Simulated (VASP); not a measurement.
Runs of VASP 6.6.1 on Yb. Symmetry: Fm-3m, No. 225, cubic system. The conventional cell has a = 5.219 Å, b = 5.219 Å, c = 5.219 Å, α = 90.00°, β = 90.00°, γ = 90.00°. Within 4.8 Å of Yb (site symmetry m-3m) lie 12 Yb at 3.69 Å. 

```csv
smearing,gap on the mesh (eV),pressure (GPa)
gaussian 0.6 eV,none,(b)
gaussian 0.01 eV,-,-0.6
methfessel-paxton 0.1 eV,-,-0.2
gaussian 1 eV,none,0.0
gaussian 0.1 eV,-,(a)
```

Alike in all rows: task single point; level r2SCAN; potentials or basis VASP PAW PBE potentials, release 64 (Yb); no spin polarisation; cell as given; k mesh 10 × 10 × 10; cutoff (eV) 520.

Question: Estimate the missing entries.

Answer: (a) 0.4; (b) -0.1.

Caveats: the PAW data sets were made with another functional, which shifts forces and pressure a little; spin-orbit coupling is left out, which moves the levels of the heavy elements; so wide a smearing shifts energies and pressures (at least some runs).

A k mesh can miss the band edges, and the runs leave out spin-orbit coupling on Yb.

A gap of «none» marks levels without a gap at the run's occupations.

Cost: 5 timed runs behind this (r2SCAN single point) took 83 s to 3.2 min of wall time each (median 2 min), on one MPI rank of Intel Xeon 6975P-C (Granite Rapids). Launch command: `mpirun -np 1 vasp_std > vasp.out`. The hosts were shared, so the times are rough.
